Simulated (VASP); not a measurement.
# Hf2SnS2 (C2/m) in VASP: single point with PBE

Aim: the single point of Hf2SnS2 with PBE.

All numbers are computed with VASP 6.6.1; they aren't measurements. Logs are shortened: lines on timing, memory, paths and dates and some standing lists are left out, and cuts for length are marked.

## (1) The cell of the first run

It takes space group C2/m (No. 12, monoclinic). The conventional cell has a = 6.251 Å, b = 6.261 Å, c = 6.654 Å, α = 90.00°, β = 117.39°, γ = 90.00°. Hf (site symmetry m) has 1 Hf at 2.65 Å and 4 S at 2.74 to 2.75 Å and 4 Sn at 3.39 to 3.40 Å within 3.5 Å. Within 4.6 Å of Sn (site symmetry 2/m) lie 10 Hf at 3.39 to 4.58 Å and 8 S at 3.67 to 3.71 Å and 4 Sn at 4.42 Å. S (site symmetry 2) has 4 Hf at 2.74 to 2.75 Å and 4 S at 3.10 to 3.16 Å and 4 Sn at 3.67 to 3.71 Å within 3.8 Å.

The cell was generated, and may not be a known phase.

## (2) Single point, PBE

Contents of INCAR:

```
  PREC = Accurate
  ENCUT = 500
  EDIFF = 1E-6
  ISMEAR = 0
  SIGMA = 0.1
  LREAL = False
  LASPH = True
  NELM = 120
  ALGO = Normal
  ISIF = 2
  LWAVE = False
  LCHARG = False
  GGA = PE
  NBANDS = 31
  GGA_COMPAT = False
```

Contents of KPOINTS:

```
regular mesh
0
Gamma
  4 4 4
```

Contents of POSCAR:

```
Hf2SnS2
1.0
    3.1255727600     -3.1304703300      0.0000000000
    3.1255727600      3.1304703300      0.0000000000
   -3.0608481800      0.0000000000      5.9079822800
Hf Sn S
2 1 2
Direct
    0.6111129500      0.6111129500      0.2242206300
    0.3888870500      0.3888870500      0.7757793700
    0.0000000000      0.0000000000      0.0000000000
    0.2473967100      0.7526032900      0.5000000000
    0.7526032900      0.2473967100      0.5000000000
```

Potentials or basis: VASP PAW PBE potentials, release 64 (Hf_pv, Sn_d, S).

Started as:

```bash
> cat potpaw_PBE.64/Hf_pv/POTCAR potpaw_PBE.64/Sn_d/POTCAR potpaw_PBE.64/S/POTCAR > POTCAR
> mpirun -np 1 vasp_std > vasp.out
```

OUTCAR:

```text
PREC = Accurate
   ENCUT = 500
   EDIFF = 1E-6
   ISMEAR = 0
   LREAL = False
   LASPH = True
   NELM = 120
   ISIF = 2
   GGA = PE

 ion  position               nearest neighbor table
   1  0.611  0.611  0.224-   2 2.65   4 2.74   5 2.74   5 2.75   4 2.75   3 3.39   3 3.40   3 3.40
                             3 3.40
   2  0.389  0.389  0.776-   1 2.65   4 2.74   5 2.74   4 2.75   5 2.75   3 3.39   3 3.40   3 3.40
                             3 3.40
   3  0.000  0.000  0.000-   1 3.39   2 3.39   1 3.40   1 3.40   2 3.40   2 3.40   1 3.40   2 3.40

   4  0.247  0.753  0.500-   1 2.74   2 2.74   2 2.75   1 2.75
   5  0.753  0.247  0.500-   1 2.74   2 2.74   2 2.75   1 2.75

  LATTYP: Found a base centered monoclinic cell.
 ALAT       =     6.2511455200
 B/A-ratio  =     1.0015669352
 C/A-ratio  =     1.0644128120
 COS(beta)  =    -0.4600150989

  Lattice vectors:

 A1 = (   3.1255727600,  -3.1304703300,   0.0000000000)
 A2 = (   3.1255727600,   3.1304703300,   0.0000000000)
 A3 = (  -3.0608481800,   0.0000000000,   5.9079822800)

Analysis of symmetry for initial positions (statically):
=====================================================================
 Subroutine PRICEL returns:
 Original cell was already a primitive cell.

 Routine SETGRP: Setting up the symmetry group for a
 base centered monoclinic supercell.

 Subroutine GETGRP returns: Found  4 space group operations
 (whereof  4 operations were pure point group operations)
 out of a pool of  4 trial point group operations.

The static configuration has the point symmetry C_2h.

Analysis of symmetry for dynamics (positions and initial velocities):
=====================================================================
 Subroutine PRICEL returns:
 Original cell was already a primitive cell.

 Routine SETGRP: Setting up the symmetry group for a
 base centered monoclinic supercell.

 Subroutine GETGRP returns: Found  4 space group operations
 (whereof  4 operations were pure point group operations)
 out of a pool of  4 trial point group operations.

The dynamic configuration has the point symmetry C_2h.

 Subroutine INISYM returns: Found  4 space group operations
 (whereof  4 operations are pure point group operations),
 and found     1 'primitive' translations

----------------------------------------------------------------------------------------

                                     Primitive cell

  volume of cell :     115.6135

  direct lattice vectors                    reciprocal lattice vectors
     3.125572760 -3.130470330  0.000000000     0.159970680 -0.159720409  0.082878713
     3.125572760  3.130470330  0.000000000     0.159970680  0.159720409  0.082878713
    -3.060848180  0.000000000  5.907982280     0.000000000  0.000000000  0.169262525

  length of vectors
     4.423691848  4.423691848  6.653799381     0.240769824  0.240769824  0.169262525

  position of ions in fractional coordinates (direct lattice)
     0.611112950  0.611112950  0.224220630
     0.388887050  0.388887050  0.775779370
     0.000000000  0.000000000  0.000000000
     0.247396710  0.752603290  0.500000000
     0.752603290  0.247396710  0.500000000

  ion indices of the primitive-cell ions
   primitive index   ion index
                 1           1
                 2           2
                 3           3
                 4           4
                 5           5

----------------------------------------------------------------------------------------

 KPOINTS: regular mesh

Automatic generation of k-mesh.
 Grid dimensions read from file:
 generate k-points for:    4    4    4

 Generating k-lattice:

  Cartesian coordinates                     Fractional coordinates (reciprocal lattice)
     0.039992670 -0.039930102  0.020719678     0.250000000 -0.000000000  0.000000000
     0.039992670  0.039930102  0.020719678    -0.000000000  0.250000000  0.000000000
     0.000000000  0.000000000  0.042315631     0.000000000  0.000000000  0.250000000

  Length of vectors
     0.060192456  0.060192456  0.042315631

  Shift w.r.t. Gamma in fractional coordinates (k-lattice)
     0.000000000  0.000000000  0.000000000

 Subroutine IBZKPT returns following result:
 ===========================================

 Found     24 irreducible k-points:

 Following reciprocal coordinates:
            Coordinates               Weight
  0.000000  0.000000  0.000000      1.000000
  0.250000  0.000000  0.000000      4.000000
  0.500000  0.000000  0.000000      2.000000
  0.250000  0.250000  0.000000      2.000000
  0.500000  0.250000  0.000000      4.000000
 -0.250000  0.250000  0.000000      2.000000
[... 16 lines left out ...]
 -0.250000  0.250000  0.500000      2.000000
  0.500000  0.500000  0.500000      1.000000
   k-points           NKPTS =     24   k-points in BZ     NKDIM =     24   number of bands    NBANDS=     31
   number of dos      NEDOS =    301   number of ions     NIONS =      5
   total plane-waves  NPLWV =  51200
   dimension x,y,z NGX =    32 NGY =   32 NGZ =   50
   dimension x,y,z NGXF=    64 NGYF=   64 NGZF=  100
   ions per type =               2   1   2
   NGX,Y,Z   is equivalent  to a cutoff of  12.03, 12.03, 12.49 a.u.
   NGXF,Y,Z  is equivalent  to a cutoff of  24.05, 24.05, 24.99 a.u.
 SYSTEM =  unknown system
   PREC   = accura    normal or accurate (medium, high low for compatibility)
   ISTART =      0    job   : 0-new  1-cont  2-samecut
   ICHARG =      2    charge: 1-file 2-atom 10-const
   ISPIN  =      1    spin polarized calculation?
   LNONCOLLINEAR =      F non collinear calculations
   LSORBIT =      F    spin-orbit coupling
   LASPH  =      T    aspherical Exc in radial PAW
   ENCUT  =  500.0 eV  36.75 Ry    6.06 a.u.   8.07  8.07 12.13*2*pi/ulx,y,z
   NELM   =    120;   NELMIN=  2; NELMDL= -5     # of ELM steps
   EDIFF  = 0.1E-05   stopping-criterion for ELM
   LREAL  =      F    real-space projection
   EDIFFG = 0.1E-04   stopping-criterion for IOM
   NSW    =      0    number of steps for IOM
   IBRION =     -1    ionic relax: 0-MD 1-quasi-New 2-CG
   NFREE  =      0    steps in history (QN), initial steepest desc. (CG)
   ISIF   =      2    stress and relaxation
   ISYM   =      2    0-nonsym 1-usesym 2-fastsym
   POTIM  = 0.5000    time-step for ionic-motion
   TEBEG  =    0.0;   TEEND  =   0.0 temperature during run
   PSTRESS=    0.0 pullay stress
   NELECT =      46.0000    total number of electrons
   NUPDOWN=      -1.0000    fix difference up-down
   EMIN   =  10.00;   EMAX   =-10.00  energy-range for DOS
   EFERMI =   0.00;   METHOD = LEGACY
   ISMEAR =     0;   SIGMA  =   0.10  broadening in eV -4-tet -1-fermi 0-gaus
   EFERMI_NEDOS =   21; number of points for ismear=-14 and -15
   IALGO  =     38    algorithm
   IMIX   =      4    mixing-type and parameters
     AMIX     =   0.40;   BMIX     =  1.00
     AMIX_MAG =   1.60;   BMIX_MAG =  1.00
  volume/ion in A,a.u.               =      23.12       156.04
  Fermi-wavevector in a.u.,A,eV,Ry     =   1.204087  2.275395 19.726084  1.449826
  Thomas-Fermi vector in A             =   2.339822
   LORBIT       =      0    0 simple, 1 ext, 2 COOP (PROOUT), +10 PAW based schemes
   GGA     = PE    functional components
   LHFCALC =     F    Hartree Fock is set to
   AEXX    =    0.0000 exact exchange contribution
   IVDW    =     0    specifies the selected vdW correction
   LEPSILON=     F    determine dielectric tensor
   LRPA    =     F    only Hartree local field effects (RPA)
 non-spin polarized calculation
 Gauss-broadening in eV      SIGMA  =   0.10
  energy-cutoff  :      500.00
  volume of cell :      115.61
 maximum number of plane-waves:      2966
   NGX = 17   NGY = 17   NGZ = 25

 number of electron      46.0000000 magnetization

 Free energy of the ion-electron system (eV)
  ---------------------------------------------------
  ext. energy  EPLUGINS =         0.00000000
  ---------------------------------------------------
  free energy    TOTEN  =       -34.02298408 eV

  energy without entropy =      -33.99590617  energy(sigma->0) =      -34.00944512

 E-fermi :   5.5358     XC(G=0): -10.3332

 val. band max:        5.5059139507   @ k =   0.2500   0.2500   0.0000
 cond. band min:       5.5439937880   @ k =   0.5000   0.0000   0.5000
 fundamental gap:      0.0380798373
 Fermi energy:         5.5357918081

 k-point     1 :       0.0000    0.0000    0.0000
  band No.  band energies     occupation
      1     -26.1882      2.00000
      2     -25.9098      2.00000
      3     -25.9095      2.00000
      4     -25.7949      2.00000
      5     -25.7946      2.00000
      6     -25.2106      2.00000
[... 23 lines left out ...]
     30       7.7853      0.00000
     31       8.5473      0.00000

 k-point     2 :       0.2500    0.0000    0.0000
  band No.  band energies     occupation
      1     -26.1841      2.00000
      2     -25.9180      2.00000
      3     -25.9104      2.00000
      4     -25.7999      2.00000
      5     -25.7933      2.00000
      6     -25.2136      2.00000
[... 23 lines left out ...]
     30       9.3265      0.00000
     31       9.3350      0.00000

 k-point     3 :       0.5000    0.0000    0.0000
  band No.  band energies     occupation
      1     -26.1798      2.00000
      2     -25.9263      2.00000
      3     -25.9110      2.00000
      4     -25.8051      2.00000
      5     -25.7918      2.00000
      6     -25.2165      2.00000
[... 23 lines left out ...]
     30       8.5914      0.00000
     31      10.1839      0.00000

 k-point     4 :       0.2500    0.2500    0.0000
  band No.  band energies     occupation
      1     -26.1799      2.00000
      2     -25.9186      2.00000
      3     -25.9184      2.00000
      4     -25.7986      2.00000
      5     -25.7984      2.00000
      6     -25.2165      2.00000
[... 23 lines left out ...]
     30       8.8072      0.00000
     31       9.7460      0.00000

 k-point     5 :       0.5000    0.2500    0.0000
  band No.  band energies     occupation
      1     -26.1788      2.00000
      2     -25.9263      2.00000
      3     -25.9173      2.00000
      4     -25.8054      2.00000
      5     -25.7975      2.00000
      6     -25.2158      2.00000
[... 23 lines left out ...]
     30       8.8734      0.00000
     31       9.8631      0.00000
[... 542 lines left out ...]
     30       8.8197      0.00000
     31       9.8283      0.00000

 k-point    22 :       0.5000    0.2500    0.5000
  band No.  band energies     occupation
      1     -26.1786      2.00000
      2     -25.9261      2.00000
      3     -25.9176      2.00000
      4     -25.8056      2.00000
      5     -25.7972      2.00000
      6     -25.2161      2.00000
[... 23 lines left out ...]
     30       8.8489      0.00000
     31       9.8765      0.00000

 k-point    23 :      -0.2500    0.2500    0.5000
  band No.  band energies     occupation
      1     -26.1764      2.00000
      2     -25.9213      2.00000
      3     -25.9177      2.00000
      4     -25.7999      2.00000
      5     -25.7951      2.00000
      6     -25.2208      2.00000
[... 23 lines left out ...]
     30       9.1094      0.00000
     31       9.8363      0.00000

 k-point    24 :       0.5000    0.5000    0.5000
  band No.  band energies     occupation
      1     -26.1778      2.00000
      2     -25.9290      2.00000
      3     -25.9207      2.00000
      4     -25.8091      2.00000
      5     -25.7998      2.00000
      6     -25.2151      2.00000
[... 23 lines left out ...]
     30       9.0643      0.00000
     31       9.1798      0.00000

------------------------ aborting loop because EDIFF is reached ----------------------------------------

  FORCE on cell =-STRESS in cart. coord.  units (eV):
  Direction    XX          YY          ZZ          XY          YZ          ZX
  --------------------------------------------------------------------------------------
  -------------------------------------------------------------------------------------
  Total       -5.9663377     -6.0279415      0.0808708      0.0000000      0.0000000     -0.0503619
  in kB      -82.6818205    -83.5355282      1.1207111      0.0000000      0.0000000     -0.6979184
  external PRESSURE =     -55.0322125 kB  Pullay stress =       0.0000000 kB

 VOLUME and BASIS-vectors are now :
 -----------------------------------------------------------------------------
  energy-cutoff  :      500.00
  volume of cell :      115.61
      direct lattice vectors                 reciprocal lattice vectors
     3.125572760 -3.130470330  0.000000000     0.159970680 -0.159720409  0.082878713
     3.125572760  3.130470330  0.000000000     0.159970680  0.159720409  0.082878713
    -3.060848180  0.000000000  5.907982280     0.000000000  0.000000000  0.169262525

 POSITION                                       TOTAL-FORCE (eV/Angst)
 -----------------------------------------------------------------------------------
      3.13385      0.00000      1.32469         0.029203      0.000000      5.344017
      0.05645      0.00000      4.58329        -0.029203      0.000000     -5.344017
      0.00000      0.00000      0.00000        -0.000000      0.000000     -0.000000
      1.59515      1.58153      2.95399         0.000000     -0.076001     -0.000000
      1.59515     -1.58153      2.95399        -0.000000      0.076001     -0.000000
 -----------------------------------------------------------------------------------
    total drift:                                0.000000     -0.000000      0.000000

  FREE ENERGIE OF THE ION-ELECTRON SYSTEM (eV)
  ---------------------------------------------------
  free  energy   TOTEN  =       -34.0229840810 eV

  energy  without entropy=      -33.9959061668  energy(sigma->0) =      -34.00944512
```

Run time: 95 s. Hardware: 1 thread of Intel Xeon 8481C, shared host; peak memory 0.26 GiB.

What came out:

| Quantity | Value |
| --- | --- |
| Free energy | -34.0230 eV |
| Pressure | -5.5 GPa |
| Largest force | 5.344 eV/Å |
| Band gap on the k mesh | zero (bands 23 and 24 overlap by 1.05 eV) |

Forces on the atoms (eV/Å):
```
Hf   0.029  0.000  5.344
Hf  -0.029  0.000 -5.344
Sn   0.000  0.000  0.000
S    0.000 -0.076  0.000
S    0.000  0.076  0.000
```

Stress tensor (GPa, compression positive):
```
-8.27  0.00 -0.07
 0.00 -8.35  0.00
-0.07  0.00  0.11
```

Levels at points of the mesh, in eV from the Fermi level:
```csv
k point,band 20,band 21,band 22,band 23,band 24,band 25,band 26,band 27
"(0.00, 0.00, 0.00)",-1.86,-0.59,0.26,0.26,0.74,1.14,2.11,2.14
"(0.50, 0.00, 0.00)",-3.22,-1.60,-0.63,0.03,0.54,0.56,0.86,2.08
"(0.50, 0.50, 0.00)",-2.33,-0.80,-0.71,-0.64,-0.41,0.90,2.48,2.77
"(0.00, 0.00, 0.50)",-1.14,-1.08,-1.05,-0.79,-0.78,0.39,1.24,1.43
"(0.50, 0.00, 0.50)",-3.22,-1.56,-0.59,0.01,0.55,0.57,0.86,2.07
"(0.50, 0.50, 0.50)",-2.33,-0.81,-0.69,-0.64,-0.40,0.90,2.47,2.77
```

Caveat: the k points lie up to 0.38 Å⁻¹ apart, too coarse for converged energies and pressures of a metal; spin-orbit coupling is left out, which moves the levels of the heavy elements; forces of over 1 eV/Å act on the atoms, so gaps and moduli don't describe the material at rest.

The gap in the log of VASP goes by the Fermi energy; the results here count the filled bands.